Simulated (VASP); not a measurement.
# Ga (P6_3/mmc) in VASP: single point with PBEsol

Aim: the single point of Ga with PBEsol.

All numbers are computed with VASP 6.6.1; they aren't measurements. Logs are shortened: lines on timing, memory, paths and dates and some standing lists are left out, and cuts for length are marked.

## Step 1: The cell of the first run

Symmetry: P6_3/mmc, No. 194, hexagonal system. The conventional cell has a = 2.654 Å, b = 2.654 Å, c = 4.121 Å, α = 90.00°, β = 90.00°, γ = 120.00°. Ga (site symmetry -6m2) has 12 Ga at 2.57 to 2.65 Å within 3.4 Å.

This isn't the form of Ga at room conditions, which is orthorhombic.

## Step 2: Single point, PBEsol

INCAR

```
SYSTEM = Ga
PREC = Accurate
ENCUT = 500
EDIFF = 1E-6
ISMEAR = 0
SIGMA = 0.1
LREAL = .False.
LASPH = .True.
NELM = 120
ALGO = Normal
ISIF = 2
LWAVE = .False.
LCHARG = .True.
GGA = PS
LELF = .True.
LVHAR = .True.
NBANDS = 20
GGA_COMPAT = .False.
```

KPOINTS

```
regular mesh
0
Gamma
  6 6 4
  0 0 0
```

POSCAR

```
Ga
1.0
    2.6540304970      0.0000000000      0.0000000000
   -1.3270152485      2.2984578328      0.0000000000
    0.0000000000      0.0000000000      4.1208364686
Ga
2
Direct
    0.3333333333      0.6666666667      0.2500000000
    0.6666666667      0.3333333333      0.7500000000
```

Potentials or basis: VASP PAW PBE potentials, release 64 (Ga_d).

Launch:

```
> cat potpaw_PBE.64/Ga_d/POTCAR > POTCAR
> mpirun -np 1 vasp_std > vasp.out
```

OUTCAR:

```text
SYSTEM = Ga
   PREC = Accurate
   ENCUT = 500
   EDIFF = 1E-6
   ISMEAR = 0
   LREAL = .False.
   LASPH = .True.
   NELM = 120
   ISIF = 2
   GGA = PS

 ion  position               nearest neighbor table
   1  0.333  0.667  0.250-   2 2.57   2 2.57   2 2.57   2 2.57   2 2.57   2 2.57
   2  0.667  0.333  0.750-   1 2.57   1 2.57   1 2.57   1 2.57   1 2.57   1 2.57

  LATTYP: Found a hexagonal cell.
 ALAT       =     2.6540304970
 C/A-ratio  =     1.5526711066

  Lattice vectors:

 A1 = (   2.6540304970,   0.0000000000,   0.0000000000)
 A2 = (  -1.3270152485,   2.2984578328,   0.0000000000)
 A3 = (   0.0000000000,   0.0000000000,   4.1208364686)

Analysis of symmetry for initial positions (statically):
=====================================================================
 Subroutine PRICEL returns:
 Original cell was already a primitive cell.

 Routine SETGRP: Setting up the symmetry group for a
 hexagonal supercell.

 Subroutine GETGRP returns: Found 24 space group operations
 (whereof 12 operations were pure point group operations)
 out of a pool of 24 trial point group operations.

The static configuration has the point symmetry D_3d.
 The point group associated with its full space group is D_6h.

Analysis of symmetry for dynamics (positions and initial velocities):
=====================================================================
 Subroutine PRICEL returns:
 Original cell was already a primitive cell.

 Routine SETGRP: Setting up the symmetry group for a
 hexagonal supercell.

 Subroutine GETGRP returns: Found 24 space group operations
 (whereof 12 operations were pure point group operations)
 out of a pool of 24 trial point group operations.

The dynamic configuration has the point symmetry D_3d.
 The point group associated with its full space group is D_6h.

 Subroutine INISYM returns: Found 24 space group operations
 (whereof 12 operations are pure point group operations),
 and found     1 'primitive' translations

----------------------------------------------------------------------------------------

                                     Primitive cell

  volume of cell :      25.1378

  direct lattice vectors                    reciprocal lattice vectors
     2.654030497  0.000000000  0.000000000     0.376785422  0.217537165  0.000000000
    -1.327015248  2.298457833  0.000000000     0.000000000  0.435074329  0.000000000
     0.000000000  0.000000000  4.120836469     0.000000000  0.000000000  0.242669178

  length of vectors
     2.654030497  2.654030497  4.120836469     0.435074329  0.435074329  0.242669178

  position of ions in fractional coordinates (direct lattice)
     0.333333333  0.666666667  0.250000000
     0.666666667  0.333333333  0.750000000

  ion indices of the primitive-cell ions
   primitive index   ion index
                 1           1
                 2           2

----------------------------------------------------------------------------------------

 KPOINTS: regular mesh

Automatic generation of k-mesh.
 Grid dimensions read from file:
 generate k-points for:    6    6    4

 Generating k-lattice:

  Cartesian coordinates                     Fractional coordinates (reciprocal lattice)
     0.062797570  0.036256194  0.000000000     0.166666667  0.000000000  0.000000000
     0.000000000  0.072512388  0.000000000     0.000000000  0.166666667  0.000000000
     0.000000000  0.000000000  0.060667295     0.000000000  0.000000000  0.250000000

  Length of vectors
     0.072512388  0.072512388  0.060667295

  Shift w.r.t. Gamma in fractional coordinates (k-lattice)
     0.000000000  0.000000000  0.000000000

 Subroutine IBZKPT returns following result:
 ===========================================

 Found     21 irreducible k-points:

 Following reciprocal coordinates:
            Coordinates               Weight
  0.000000  0.000000  0.000000      1.000000
  0.166667 -0.000000  0.000000      6.000000
  0.333333  0.000000  0.000000      6.000000
  0.500000 -0.000000  0.000000      3.000000
  0.166667  0.166667  0.000000      6.000000
  0.333333  0.166667  0.000000     12.000000
[... 13 lines left out ...]
  0.333333  0.166667  0.500000     12.000000
  0.333333  0.333333  0.500000      2.000000
   k-points           NKPTS =     21   k-points in BZ     NKDIM =     21   number of bands    NBANDS=     20
   number of dos      NEDOS =    301   number of ions     NIONS =      2
   total plane-waves  NPLWV =  12000
   dimension x,y,z NGX =    20 NGY =   20 NGZ =   30
   dimension x,y,z NGXF=    40 NGYF=   40 NGZF=   60
   ions per type =               2
   NGX,Y,Z   is equivalent  to a cutoff of  12.53, 12.53, 12.10 a.u.
   NGXF,Y,Z  is equivalent  to a cutoff of  25.06, 25.06, 24.21 a.u.
 SYSTEM =  Ga
   PREC   = accura    normal or accurate (medium, high low for compatibility)
   ISTART =      0    job   : 0-new  1-cont  2-samecut
   ICHARG =      2    charge: 1-file 2-atom 10-const
   ISPIN  =      1    spin polarized calculation?
   LNONCOLLINEAR =      F non collinear calculations
   LSORBIT =      F    spin-orbit coupling
   LASPH  =      T    aspherical Exc in radial PAW
   ENCUT  =  500.0 eV  36.75 Ry    6.06 a.u.   4.84  4.84  7.51*2*pi/ulx,y,z
   NELM   =    120;   NELMIN=  2; NELMDL= -5     # of ELM steps
   EDIFF  = 0.1E-05   stopping-criterion for ELM
   LREAL  =      F    real-space projection
   EDIFFG = 0.1E-04   stopping-criterion for IOM
   NSW    =      0    number of steps for IOM
   IBRION =     -1    ionic relax: 0-MD 1-quasi-New 2-CG
   NFREE  =      0    steps in history (QN), initial steepest desc. (CG)
   ISIF   =      2    stress and relaxation
   ISYM   =      2    0-nonsym 1-usesym 2-fastsym
   POTIM  = 0.5000    time-step for ionic-motion
   TEBEG  =    0.0;   TEEND  =   0.0 temperature during run
   PSTRESS=    0.0 pullay stress
   NELECT =      26.0000    total number of electrons
   NUPDOWN=      -1.0000    fix difference up-down
   EMIN   =  10.00;   EMAX   =-10.00  energy-range for DOS
   EFERMI =   0.00;   METHOD = LEGACY
   ISMEAR =     0;   SIGMA  =   0.10  broadening in eV -4-tet -1-fermi 0-gaus
   EFERMI_NEDOS =   21; number of points for ismear=-14 and -15
   IALGO  =     38    algorithm
   IMIX   =      4    mixing-type and parameters
     AMIX     =   0.40;   BMIX     =  1.00
     AMIX_MAG =   1.60;   BMIX_MAG =  1.00
  volume/ion in A,a.u.               =      12.57        84.82
  Fermi-wavevector in a.u.,A,eV,Ry     =   1.655605  3.128639 37.293939  2.741027
  Thomas-Fermi vector in A             =   2.743672
   LORBIT       =      0    0 simple, 1 ext, 2 COOP (PROOUT), +10 PAW based schemes
   GGA     = PS    functional components
   LHFCALC =     F    Hartree Fock is set to
   AEXX    =    0.0000 exact exchange contribution
   IVDW    =     0    specifies the selected vdW correction
   LEPSILON=     F    determine dielectric tensor
   LRPA    =     F    only Hartree local field effects (RPA)
 non-spin polarized calculation
 Gauss-broadening in eV      SIGMA  =   0.10
  energy-cutoff  :      500.00
  volume of cell :       25.14
 maximum number of plane-waves:       656
 NGX is ok and might be reduce to    20

 number of electron      26.0000004 magnetization

 Free energy of the ion-electron system (eV)
  ---------------------------------------------------
  ext. energy  EPLUGINS =         0.00000000
  ---------------------------------------------------
  free energy    TOTEN  =        -5.49298101 eV

  energy without entropy =       -5.48772752  energy(sigma->0) =       -5.49035427

 E-fermi :  10.4842     XC(G=0): -13.3643

 val. band max:       10.3457232452   @ k =   0.3333   0.3333   0.2500
 cond. band min:      10.4952642600   @ k =   0.3333   0.1667   0.0000
 fundamental gap:      0.1495410148
 Fermi energy:        10.4841750265

 k-point     1 :       0.0000    0.0000    0.0000
  band No.  band energies     occupation
      1      -5.8849      2.00000
      2      -5.4883      2.00000
      3      -5.4883      2.00000
      4      -5.4402      2.00000
      5      -5.4079      2.00000
      6      -5.4079      2.00000
[... 12 lines left out ...]
     19      27.1535      0.00000
     20      29.6972      0.00000

 k-point     2 :       0.1667   -0.0000    0.0000
  band No.  band energies     occupation
      1      -5.8086      2.00000
      2      -5.5876      2.00000
      3      -5.4450      2.00000
      4      -5.4342      2.00000
      5      -5.4152      2.00000
      6      -5.3658      2.00000
[... 12 lines left out ...]
     19      27.2305      0.00000
     20      28.9971      0.00000

 k-point     3 :       0.3333    0.0000    0.0000
  band No.  band energies     occupation
      1      -5.9068      2.00000
      2      -5.6952      2.00000
      3      -5.6657      2.00000
      4      -5.5212      2.00000
      5      -5.3376      2.00000
      6      -5.2493      2.00000
[... 12 lines left out ...]
     19      24.8511      0.00000
     20      26.4360      0.00000

 k-point     4 :       0.5000   -0.0000    0.0000
  band No.  band energies     occupation
      1      -5.9897      2.00000
      2      -5.8278      2.00000
      3      -5.7301      2.00000
      4      -5.5690      2.00000
      5      -5.2960      2.00000
      6      -5.2608      2.00000
[... 12 lines left out ...]
     19      23.8593      0.00000
     20      25.5655      0.00000

 k-point     5 :       0.1667    0.1667    0.0000
  band No.  band energies     occupation
      1      -5.7376      2.00000
      2      -5.6912      2.00000
      3      -5.6229      2.00000
      4      -5.4967      2.00000
      5      -5.3675      2.00000
      6      -5.2635      2.00000
[... 12 lines left out ...]
     19      22.8303      0.00000
     20      26.6320      0.00000
[... 284 lines left out ...]
      6      -5.2513      2.00000
[... 12 lines left out ...]
     19      22.1362      0.00000
     20      22.1362      0.00000

 k-point    19 :       0.1667    0.1667    0.5000
  band No.  band energies     occupation
      1      -5.7208      2.00000
      2      -5.7208      2.00000
      3      -5.4989      2.00000
      4      -5.4989      2.00000
      5      -5.3705      2.00000
      6      -5.3705      2.00000
[... 12 lines left out ...]
     19      28.1209      0.00000
     20      28.1209      0.00000

 k-point    20 :       0.3333    0.1667    0.5000
  band No.  band energies     occupation
      1      -5.7861      2.00000
      2      -5.7861      2.00000
      3      -5.6130      2.00000
      4      -5.6130      2.00000
      5      -5.3103      2.00000
      6      -5.3103      2.00000
[... 12 lines left out ...]
     19      26.9286      0.00000
     20      26.9286      0.00000

 k-point    21 :       0.3333    0.3333    0.5000
  band No.  band energies     occupation
      1      -5.7259      2.00000
      2      -5.7259      2.00000
      3      -5.5061      2.00000
      4      -5.5061      2.00000
      5      -5.3593      2.00000
      6      -5.3593      2.00000
[... 12 lines left out ...]
     19      26.3909      0.00000
     20      26.3909      0.00000

------------------------ aborting loop because EDIFF is reached ----------------------------------------

  FORCE on cell =-STRESS in cart. coord.  units (eV):
  Direction    XX          YY          ZZ          XY          YZ          ZX
  --------------------------------------------------------------------------------------
  -------------------------------------------------------------------------------------
  Total        7.3180053      7.3180053      8.4211804      0.0000000     -0.0000000      0.0000000
  in kB      466.4181841    466.4181841    536.7298193      0.0000000     -0.0000000      0.0000000
  external PRESSURE =     489.8553958 kB  Pullay stress =       0.0000000 kB

 VOLUME and BASIS-vectors are now :
 -----------------------------------------------------------------------------
  energy-cutoff  :      500.00
  volume of cell :       25.14
      direct lattice vectors                 reciprocal lattice vectors
     2.654030497  0.000000000  0.000000000     0.376785422  0.217537165  0.000000000
    -1.327015248  2.298457833  0.000000000     0.000000000  0.435074329  0.000000000
     0.000000000  0.000000000  4.120836469     0.000000000  0.000000000  0.242669178

 POSITION                                       TOTAL-FORCE (eV/Angst)
 -----------------------------------------------------------------------------------
     -0.00000      1.53231      1.03021         0.000000     -0.000000      0.000000
      1.32702      0.76615      3.09063        -0.000000      0.000000      0.000000
 -----------------------------------------------------------------------------------
    total drift:                                0.000000     -0.000000      0.000000

  FREE ENERGIE OF THE ION-ELECTRON SYSTEM (eV)
  ---------------------------------------------------
  free  energy   TOTEN  =        -5.4929810112 eV

  energy  without entropy=       -5.4877275239  energy(sigma->0) =       -5.49035427
```

Wall time 9.7 s (1 thread of Intel Xeon (Emerald Rapids), shared host); peak memory 0.13 GiB.

Results:

```yaml
Free_energy: -5.4930 eV
Pressure: 49.0 GPa
Band_gap_on_the_k_mesh: zero (bands 13 and 14 overlap by 10.73 eV)
```

Stress tensor (GPa, compression positive):
```
46.64  0.00  0.00
 0.00 46.64  0.00
 0.00  0.00 53.67
```

Levels at points of the mesh, in eV from the Fermi level:
| k point | band 10 | band 11 | band 12 | band 13 | band 14 | band 15 | band 16 | band 17 |
| --- | --- | --- | --- | --- | --- | --- | --- | --- |
| (0.00, 0.00, 0.00) | -15.44 | -15.27 | -6.42 | -4.92 | 11.98 | 11.98 | 14.38 | 14.38 |
| (0.50, 0.00, 0.00) | -15.37 | -7.56 | -7.55 | 0.48 | 1.00 | 2.33 | 3.13 | 5.08 |
| (0.00, 0.00, 0.50) | -15.55 | -12.88 | -12.88 | 5.74 | 5.74 | 13.96 | 13.96 | 13.96 |
| (0.50, 0.00, 0.50) | -15.43 | -5.99 | -5.99 | -4.40 | -4.40 | 7.74 | 7.74 | 10.57 |

Caveat: the k points lie up to 0.46 Å⁻¹ apart, too coarse for converged energies and pressures of a metal; the PAW data sets were made with another functional, which shifts forces and pressure a little.

The gap in the log of VASP goes by the Fermi energy; the results here count the filled bands.